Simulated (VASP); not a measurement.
**Si5P3: single point with PBE**

System: Si5P3.

```
Si P
1.0
     6.21574    0.03404   -0.01115
     0.03404    6.14311    0.02883
    -0.01115    0.02883    6.06403
Si P
10 6
Direct
  0.67318 0.03800 0.32216
  0.04983 0.71718 0.46624
  0.08958 0.88269 0.77772
  0.11174 0.31372 0.73283
  0.65223 0.75955 0.69337
  0.36958 0.03390 0.56226
  0.87863 0.43161 0.23317
  0.52320 0.42644 0.19560
  0.19197 0.19413 0.25842
  0.54271 0.38007 0.62129
  0.99143 0.92537 0.18313
  0.76493 0.16305 0.83728
  0.91927 0.58414 0.89824
  0.40225 0.81884 0.25286
  0.38127 0.60296 0.88530
  0.36224 0.09550 0.91993
```

```json
{
 "Program": "VASP 6.6.1",
 "Task": "single point",
 "Functional": "PBE",
 "Potentials or basis": "VASP PAW PBE potentials, release 64 (Si, P)",
 "Cutoff": "400 eV",
 "k mesh": "1 × 1 × 1, shifted",
 "Occupations": "fermi-dirac, width 0.1241 eV",
 "Spin": "no spin polarisation"
}
```

* Pressure: 15.4 GPa
* Largest force: 3.589 eV/Å

Forces in eV/Å, atoms in the order of the input:
```
Si   0.565  0.196 -0.327
Si  -0.903 -2.962 -1.816
Si  -0.672  0.677  2.662
Si  -0.121  1.238 -0.768
Si   1.231  0.257 -0.086
Si   0.543  0.434 -1.406
Si   1.677  1.188  0.801
Si  -1.580  0.301  0.490
Si   0.479  1.340  0.367
Si  -0.116  0.202 -0.538
P   -1.405 -0.615 -0.324
P    0.905 -0.719 -0.213
P   -0.685 -0.129  0.110
P    0.235 -1.658 -0.655
P   -0.770 -0.324  0.194
P    0.616  0.573  1.509
```

Stress tensor (GPa, compression positive):
```
10.98 15.24  8.17
15.24 14.72  8.60
 8.17  8.60 20.48
```

Levels at points of the mesh, in eV from the Fermi level:
```
           k point  band 31  band 32  band 33  band 34  band 35  band 36  band 37  band 38  band 39  band 40
(0.25, 0.25, 0.25)    -1.49    -1.32    -1.13    -1.01    -0.39     0.41     0.68     1.01     1.46     1.77
```

Run time: 36 s on 1 thread of Intel Xeon 8259CL, with other jobs on the host, peak memory 0.22 GiB.

Caveat: the atoms stand as in a frame of molecular dynamics.
